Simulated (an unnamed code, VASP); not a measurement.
# GaP in VASP and in the unnamed code

The input POSCAR:

```
GaP
1.0
    0.0000000000      2.7255000000      2.7255000000
    2.7255000000      0.0000000000      2.7255000000
    2.7255000000      2.7255000000      0.0000000000
Ga P
1 1
Direct
    0.0000000000      0.0000000000      0.0000000000
    0.2500000000      0.2500000000      0.2500000000
```

The input INCAR.step1:

```
PREC = Accurate
ENCUT = 520
EDIFF = 1E-5
ISMEAR = 0
SIGMA = 0.03
LREAL = False
LASPH = True
NELM = 60
ALGO = Normal
ISIF = 2
LWAVE = True
NBANDS = 16
GGA = PE
KPAR = 4
```

File INCAR.step2:

```
PREC = Accurate
ENCUT = 520
EDIFF = 1E-6
ISMEAR = 0
SIGMA = 0.03
LREAL = False
LASPH = True
NELM = 60
ALGO = Normal
ISIF = 2
LWAVE = False
LCHARG = True
GGA = PE
LHFCALC = True
HFSCREEN = 0.2079
PRECFOCK = Normal
LVHAR = True
NBANDS = 16
ISTART = 1
KPAR = 4
```

The input KPOINTS:

```
regular mesh
0
Gamma
  8 8 8
```

Input for the unnamed code:

```yaml
crystal:
  lattice:
    - [0.0, 2.7255, 2.7255]
    - [2.7255, 0.0, 2.7255]
    - [2.7255, 2.7255, 0.0]
  atoms:
    - { symbol: Ga, position: [0.0, 0.0, 0.0] }
    - { symbol: P, position: [0.25, 0.25, 0.25] }
scf:
  occupations: { method: gaussian, width: 0.03 }
output:
  eigenstates: { kpoints: [[0, 0, 0], [0.01, 0, 0], [0.5, 0, 0], [0.5, 0.5, 0]] }
hamiltonian:
  xc: hse06
kpoints:
  mp_grid: { grid: [8, 8, 8] }
```

Alike in both runs: task single point; functional HSE06; k mesh 8 × 8 × 8; occupations gaussian, width 0.03 eV; no spin polarisation.

```csv
,VASP,unnamed code
version,VASP 6.6.1,unnamed code
potentials or method,"VASP PAW PBE potentials, release 64 (Ga_d, P)","scalar-relativistic, plane waves, PAW"
plane-wave cutoff (eV),520,420
valence electrons in the cell,18,18
```

|  | VASP | unnamed code | unnamed code less VASP |
| --- | --- | --- | --- |
| gap on the k mesh at the Fermi level (eV) | 2.29 | 2.29 | -0.003 |
| least direct gap on the mesh (eV) | 2.79 | 2.79 | +0.005 |

The functional is the same, so the differences come from potentials, cutoffs and numerics.

Run times:

- unnamed code: 13 s of wall time on 8 threads of an Intel Xeon Platinum 8375C (Ice Lake), started by `dft run input.yaml --threads 8 --pin off --max-ram 20480MiB --backend cpu --events-out ev --progress --plain --runs-dir out`.

Each time is that of a single run on a host shared with other jobs, which can slow it. A run may also have computed things that aren't shown. The unnamed code was a development build. These times show the scale of the cost.
